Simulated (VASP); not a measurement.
Crystal: ZrAl3B3N.

```
Zr Al B N
1.0
     5.17924    0.00000    0.00000
    -2.58962    4.48535    0.00000
     0.00000    0.00000    4.64204
Zr Al B N
1 3 3 1
Direct
  0.00000 0.00000 0.50000
  0.50000 0.00000 0.00000
  0.00000 0.50000 0.00000
  0.50000 0.50000 0.00000
  0.50000 0.00000 0.50000
  0.00000 0.50000 0.50000
  0.50000 0.50000 0.50000
  0.00000 0.00000 0.00000
```

The cell was generated, and may not be a known phase.

```yaml
Program: VASP 6.6.1
Task: relaxation of cell and atoms
Functional: PBE
Potentials_or_basis: VASP PAW PBE potentials, release 64 (Zr_sv, Al, B, N)
Cutoff: 600 eV
k_mesh: 3 × 3 × 3
Occupations: gaussian, width 0.15 eV
Spin: no spin polarisation
```

At the start: pressure -11.3 GPa; volume 13.48 Å³/atom.

Problem. How do energy, volume and symmetry change on relaxing?

Solution. Over 8 steps the energy falls by 110.1 meV/atom and the volume is 12.63 Å³/atom (-6.3 %); space group P6/mmm (No. 191, to 0.1 Å) before and after.

Step by step:
| step | energy change (eV) | largest force (eV/Å) | pressure (GPa) | volume (Å³) |
| --- | --- | --- | --- | --- |
| 1 | 0.0000 | 0.0000 | -11.28 | 107.84 |
| 2 | -0.5149 | 0.0000 | 14.19 | 93.35 |
| 3 | -0.8315 | 0.0000 | 2.49 | 98.18 |
| 4 | -0.8316 | 0.0000 | 2.87 | 97.99 |
| 5 | -0.8767 | 0.0000 | 1.38 | 100.15 |
| 6 | -0.8767 | 0.0000 | 1.37 | 100.18 |
| 7 | -0.8771 | 0.0000 | -1.23 | 101.80 |
| 8 | -0.8812 | 0.0000 | 0.02 | 101.00 |

Final structure:
```
Zr Al B N
1.0
     5.22390    0.00000    0.00000
    -2.61195    4.52403    0.00000
     0.00000    0.00000    4.27380
Zr Al B N
1 3 3 1
Direct
  0.00000 0.00000 0.50000
  0.50000 0.00000 0.00000
  0.00000 0.50000 0.00000
  0.50000 0.50000 0.00000
  0.50000 0.00000 0.50000
  0.00000 0.50000 0.50000
  0.50000 0.50000 0.50000
  0.00000 0.00000 0.00000
```

Caveat: the k points lie up to 0.49 Å⁻¹ apart in the final cell, too coarse for converged energies and pressures of a metal; an odd number of electrons without spin polarisation forces a metal; a magnetic or distorted state may lie lower.

Cost: the PBE cell relaxation behind this (8 atoms in its input) needed 80 s of wall time on one MPI rank of Intel Xeon 8481C. Launch command: `mpirun -np 1 vasp_std > vasp.out`. The host was shared, so the time is rough.
